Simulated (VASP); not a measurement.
# WC (Fm-3m) in VASP: a series of runs

Runs on WC. Level: r2SCAN+D3(BJ). Tasks: single point.

Everything below comes from runs of VASP 6.6.1. Logs are shortened: lines on timing, memory, paths and dates and some standing lists are left out, and cuts for length are marked.

## Step 1: The cell of the first run

It takes space group Fm-3m (No. 225, cubic). The conventional cell has a = 4.385 Å, b = 4.385 Å, c = 4.385 Å, α = 90.00°, β = 90.00°, γ = 90.00°. W (site symmetry m-3m) has 6 C at 2.19 Å within 2.9 Å. Within 2.9 Å of C (site symmetry m-3m) lie 6 W at 2.19 Å.

## Step 2: Single point, r2SCAN+D3(BJ)

The input, POSCAR:

```
WC
1.0
    0.0000000000      2.1926840000      2.1926840000
    2.1926840000      0.0000000000      2.1926840000
    2.1926840000      2.1926840000      0.0000000000
W C
1 1
Direct
    0.0000000000      0.0000000000      0.0000000000
    0.5000000000      0.5000000000      0.5000000000
```

The input, INCAR.step1:

```
PREC = Accurate
ENCUT = 1430
ISMEAR = 0
SIGMA = 0.1
LREAL = False
LASPH = True
NELM = 120
NBANDS = 16
GGA = PE
ALGO = Normal
EDIFF = 1E-5
LWAVE = True
LCHARG = False
GGA_COMPAT = False
```

The input, INCAR.step2:

```
PREC = Accurate
ENCUT = 1430
EDIFF = 1E-6
ISMEAR = 0
SIGMA = 0.1
LREAL = False
LASPH = True
NELM = 120
ALGO = Normal
ISIF = 2
LWAVE = False
LCHARG = False
METAGGA = R2SCAN
LMIXTAU = True
IVDW = 12
VDW_S6 = 1.0
VDW_S8 = 0.78981345
VDW_A1 = 0.49484001
VDW_A2 = 5.73083694
NBANDS = 16
ISTART = 1
GGA_COMPAT = False
```

The input, KPOINTS:

```
Automatic mesh
0
Gamma
  11 11 11
```

Potentials or basis: VASP PAW PBE potentials, release 64 (W_sv, C_h).

Run with:

```
cat potpaw_PBE.64/W_sv/POTCAR potpaw_PBE.64/C_h/POTCAR > POTCAR
cp INCAR.step1 INCAR
mpirun -np 1 vasp_std > vasp.out
cp INCAR.step2 INCAR
mpirun -np 1 vasp_std > vasp.out
```

OUTCAR:

```text
PREC = Accurate
   ENCUT = 1430
   EDIFF = 1E-6
   ISMEAR = 0
   LREAL = False
   LASPH = True
   NELM = 120
   ISIF = 2
   METAGGA = R2SCAN
   IVDW = 12
   ISTART = 1
 IVDW          = 12

 ion  position               nearest neighbor table
   1  0.000  0.000  0.000-   2 2.19   2 2.19   2 2.19   2 2.19   2 2.19   2 2.19
   2  0.500  0.500  0.500-   1 2.19   1 2.19   1 2.19   1 2.19   1 2.19   1 2.19

  LATTYP: Found a face centered cubic cell.
 ALAT       =     4.3853680000

  Lattice vectors:

 A1 = (   0.0000000000,   2.1926840000,   2.1926840000)
 A2 = (   2.1926840000,   0.0000000000,   2.1926840000)
 A3 = (   2.1926840000,   2.1926840000,   0.0000000000)

Analysis of symmetry for initial positions (statically):
=====================================================================
 Subroutine PRICEL returns:
 Original cell was already a primitive cell.

 Routine SETGRP: Setting up the symmetry group for a
 face centered cubic supercell.

 Subroutine GETGRP returns: Found 48 space group operations
 (whereof 48 operations were pure point group operations)
 out of a pool of 48 trial point group operations.

The static configuration has the point symmetry O_h .

Analysis of symmetry for dynamics (positions and initial velocities):
=====================================================================
 Subroutine PRICEL returns:
 Original cell was already a primitive cell.

 Routine SETGRP: Setting up the symmetry group for a
 face centered cubic supercell.

 Subroutine GETGRP returns: Found 48 space group operations
 (whereof 48 operations were pure point group operations)
 out of a pool of 48 trial point group operations.

The dynamic configuration has the point symmetry O_h .

 Subroutine INISYM returns: Found 48 space group operations
 (whereof 48 operations are pure point group operations),
 and found     1 'primitive' translations

----------------------------------------------------------------------------------------

                                     Primitive cell

  volume of cell :      21.0842

  direct lattice vectors                    reciprocal lattice vectors
     0.000000000  2.192684000  2.192684000    -0.228031034  0.228031034  0.228031034
     2.192684000  0.000000000  2.192684000     0.228031034 -0.228031034  0.228031034
     2.192684000  2.192684000  0.000000000     0.228031034  0.228031034 -0.228031034

  length of vectors
     3.100923451  3.100923451  3.100923451     0.394961337  0.394961337  0.394961337

  position of ions in fractional coordinates (direct lattice)
     0.000000000  0.000000000  0.000000000
     0.500000000  0.500000000  0.500000000

  ion indices of the primitive-cell ions
   primitive index   ion index
                 1           1
                 2           2

----------------------------------------------------------------------------------------

 KPOINTS: Automatic mesh

Automatic generation of k-mesh.
 Grid dimensions read from file:
 generate k-points for:   11   11   11

 Generating k-lattice:

  Cartesian coordinates                     Fractional coordinates (reciprocal lattice)
    -0.020730094  0.020730094  0.020730094     0.090909091  0.000000000  0.000000000
     0.020730094 -0.020730094  0.020730094     0.000000000  0.090909091  0.000000000
     0.020730094  0.020730094 -0.020730094     0.000000000  0.000000000  0.090909091

  Length of vectors
     0.035905576  0.035905576  0.035905576

  Shift w.r.t. Gamma in fractional coordinates (k-lattice)
     0.000000000  0.000000000  0.000000000

 Subroutine IBZKPT returns following result:
 ===========================================

 Found     56 irreducible k-points:

 Following reciprocal coordinates:
            Coordinates               Weight
  0.000000  0.000000  0.000000      1.000000
  0.090909  0.000000  0.000000      8.000000
  0.181818  0.000000  0.000000      8.000000
  0.272727  0.000000  0.000000      8.000000
  0.363636  0.000000  0.000000      8.000000
  0.454545  0.000000  0.000000      8.000000
[... 16 lines left out ...]
 -0.272727  0.181818  0.000000     24.000000
 -0.181818  0.181818  0.000000     12.000000
 [... further k-points ...]
   k-points           NKPTS =     56   k-points in BZ     NKDIM =     56   number of bands    NBANDS=     16
   number of dos      NEDOS =    301   number of ions     NIONS =      2
   total plane-waves  NPLWV =  64000
   dimension x,y,z NGX =    40 NGY =   40 NGZ =   40
   dimension x,y,z NGXF=    80 NGYF=   80 NGZF=   80
   ions per type =               1   1
   NGX,Y,Z   is equivalent  to a cutoff of  21.44, 21.44, 21.44 a.u.
   NGXF,Y,Z  is equivalent  to a cutoff of  42.89, 42.89, 42.89 a.u.
 SYSTEM =  unknown system
   PREC   = accura    normal or accurate (medium, high low for compatibility)
   ISTART =      1    job   : 0-new  1-cont  2-samecut
   ICHARG =      0    charge: 1-file 2-atom 10-const
   ISPIN  =      1    spin polarized calculation?
   LNONCOLLINEAR =      F non collinear calculations
   LSORBIT =      F    spin-orbit coupling
   LASPH  =      T    aspherical Exc in radial PAW
   ENCUT  = 1430.0 eV 105.10 Ry   10.25 a.u.   9.56  9.56  9.56*2*pi/ulx,y,z
   NELM   =    120;   NELMIN=  2; NELMDL=  0     # of ELM steps
   EDIFF  = 0.1E-05   stopping-criterion for ELM
   LREAL  =      F    real-space projection
   EDIFFG = 0.1E-04   stopping-criterion for IOM
   NSW    =      0    number of steps for IOM
   IBRION =     -1    ionic relax: 0-MD 1-quasi-New 2-CG
   NFREE  =      0    steps in history (QN), initial steepest desc. (CG)
   ISIF   =      2    stress and relaxation
   ISYM   =      2    0-nonsym 1-usesym 2-fastsym
   POTIM  = 0.5000    time-step for ionic-motion
   TEBEG  =    0.0;   TEEND  =   0.0 temperature during run
   PSTRESS=    0.0 pullay stress
   NELECT =      18.0000    total number of electrons
   NUPDOWN=      -1.0000    fix difference up-down
   EMIN   =  10.00;   EMAX   =-10.00  energy-range for DOS
   EFERMI =   0.00;   METHOD = LEGACY
   ISMEAR =     0;   SIGMA  =   0.10  broadening in eV -4-tet -1-fermi 0-gaus
   EFERMI_NEDOS =   21; number of points for ismear=-14 and -15
   IALGO  =     38    algorithm
   IMIX   =      4    mixing-type and parameters
     AMIX     =   0.40;   BMIX     =  1.00
     AMIX_MAG =   1.60;   BMIX_MAG =  1.00
  volume/ion in A,a.u.               =      10.54        71.14
  Fermi-wavevector in a.u.,A,eV,Ry     =   1.553029  2.934800 32.815887  2.411900
  Thomas-Fermi vector in A             =   2.657319
   LORBIT       =      0    0 simple, 1 ext, 2 COOP (PROOUT), +10 PAW based schemes
   METAGGA = R2SCAN    functional components
   LHFCALC =     F    Hartree Fock is set to
   AEXX    =    0.0000 exact exchange contribution
   IVDW    =    12    specifies the selected vdW correction
   LEPSILON=     F    determine dielectric tensor
   LRPA    =     F    only Hartree local field effects (RPA)
 non-spin polarized calculation
 Gauss-broadening in eV      SIGMA  =   0.10
  energy-cutoff  :     1430.00
  volume of cell :       21.08
 maximum number of plane-waves:      2637
   NGX = 19   NGY = 19   NGZ = 19

 number of electron      18.0000000 magnetization

 Free energy of the ion-electron system (eV)
  ---------------------------------------------------
  ext. energy  EPLUGINS =         0.00000000
  ---------------------------------------------------
  free energy    TOTEN  =       -60.62381648 eV

  energy without entropy =      -60.61719180  energy(sigma->0) =      -60.62050414

 E-fermi :  12.7503     XC(G=0): -14.8533

 val. band max:       12.7263217003   @ k =  -0.2727   0.4545   0.1818
 cond. band min:      12.7820487441   @ k =   0.4545   0.0909   0.0000
 fundamental gap:      0.0557270438
 Fermi energy:        12.7502710882

 k-point     1 :       0.0000    0.0000    0.0000
  band No.  band energies     occupation
      1     -64.7301      2.00000
      2     -28.0653      2.00000
      3     -28.0653      2.00000
      4     -28.0653      2.00000
      5      -3.9745      2.00000
      6       9.8922      2.00000
[... 8 lines left out ...]
     15      23.3278      0.00000
     16      36.5477      0.00000

 k-point     2 :       0.0909    0.0000    0.0000
  band No.  band energies     occupation
      1     -64.7268      2.00000
      2     -28.1169      2.00000
      3     -28.0707      2.00000
      4     -28.0707      2.00000
      5      -3.7363      2.00000
      6       9.0541      2.00000
[... 8 lines left out ...]
     15      23.8638      0.00000
     16      34.4368      0.00000

 k-point     3 :       0.1818    0.0000    0.0000
  band No.  band energies     occupation
      1     -64.7179      2.00000
      2     -28.2534      2.00000
      3     -28.0851      2.00000
      4     -28.0851      2.00000
      5      -3.0560      2.00000
      6       7.4850      2.00000
[... 8 lines left out ...]
     15      25.0980      0.00000
     16      31.7011      0.00000

 k-point     4 :       0.2727    0.0000    0.0000
  band No.  band energies     occupation
      1     -64.7064      2.00000
      2     -28.4279      2.00000
      3     -28.1040      2.00000
      4     -28.1040      2.00000
      5      -2.0278      2.00000
      6       5.7958      2.00000
[... 8 lines left out ...]
     15      25.8855      0.00000
     16      29.7231      0.00000
[... 324 lines left out ...]
 k-point    22 :      -0.3636    0.1818    0.0000
  band No.  band energies     occupation
      1     -64.6855      2.00000
      2     -28.5929      2.00000
      3     -28.2702      2.00000
      4     -28.1474      2.00000
      5      -0.1228      2.00000
      6       3.6013      2.00000
[... 8 lines left out ...]
     15      25.7354      0.00000
     16      26.7155      0.00000

 k-point    23 :      -0.2727    0.1818    0.0000
  band No.  band energies     occupation
      1     -64.6926      2.00000
      2     -28.5101      2.00000
      3     -28.2556      2.00000
      4     -28.1192      2.00000
      5      -0.8677      2.00000
      6       4.3702      2.00000
[... 8 lines left out ...]
     15      26.0019      0.00000
     16      26.7604      0.00000

 k-point    24 :      -0.1818    0.1818    0.0000
  band No.  band energies     occupation
      1     -64.7024      2.00000
      2     -28.4082      2.00000
      3     -28.2051      2.00000
      4     -28.0947      2.00000
      5      -1.7925      2.00000
      6       5.4950      2.00000
[... 8 lines left out ...]
     15      26.2089      0.00000
     16      27.1731      0.00000

 [... further k-points ...]

------------------------ aborting loop because EDIFF is reached ----------------------------------------

 Edisp (eV)   -0.42932

 E8    (eV) :    -0.1575

  FORCE on cell =-STRESS in cart. coord.  units (eV):
  Direction    XX          YY          ZZ          XY          YZ          ZX
  --------------------------------------------------------------------------------------
  -------------------------------------------------------------------------------------
  Total      -0.91743    -0.91743    -0.91743     0.00000     0.00000     0.00000
  in kB     -69.71501   -69.71501   -69.71501     0.00000     0.00000     0.00000
  external pressure =      -69.72 kB  Pullay stress =        0.00 kB

 VOLUME and BASIS-vectors are now :
 -----------------------------------------------------------------------------
  energy-cutoff  :     1430.00
  volume of cell :       21.08
      direct lattice vectors                 reciprocal lattice vectors
     0.000000000  2.192684000  2.192684000    -0.228031034  0.228031034  0.228031034
     2.192684000  0.000000000  2.192684000     0.228031034 -0.228031034  0.228031034
     2.192684000  2.192684000  0.000000000     0.228031034  0.228031034 -0.228031034

 POSITION                                       TOTAL-FORCE (eV/Angst)
 -----------------------------------------------------------------------------------
      0.00000      0.00000      0.00000        -0.000000      0.000000     -0.000000
      2.19268      2.19268      2.19268         0.000000     -0.000000      0.000000
 -----------------------------------------------------------------------------------
    total drift:                                0.000000     -0.000000     -0.000000

  FREE ENERGIE OF THE ION-ELECTRON SYSTEM (eV)
  ---------------------------------------------------
  free  energy   TOTEN  =       -61.0531398452 eV

  energy  without entropy=      -61.0465151652  energy(sigma->0) =      -61.04982751
```

It took 8.8 min on 1 thread of AMD EPYC 7R43 (Zen 3), shared host; peak memory 0.3 GiB.

Results:

```yaml
Free_energy: -61.0531 eV
Pressure: -7.0 GPa
Band_gap_on_the_k_mesh: zero (bands 9 and 10 overlap by 3.21 eV)
Dispersion_energy_per_atom: -0.215 eV
```

Levels at points of the mesh, in eV from the Fermi level:
```
           k point  band 6  band 7  band 8  band 9  band 10  band 11  band 12  band 13
(0.00, 0.00, 0.00)   -2.86   -2.86   -2.86   -1.17    -1.17    -1.17    -1.05    -1.05
```

Caveat: the cell stands under tension; the PAW data sets were made with another functional, which shifts forces and pressure a little; spin-orbit coupling is left out, which moves the levels of the heavy elements.

[end of part 1 of 2]

The gap in the log of VASP goes by the Fermi energy; the results here count the filled bands.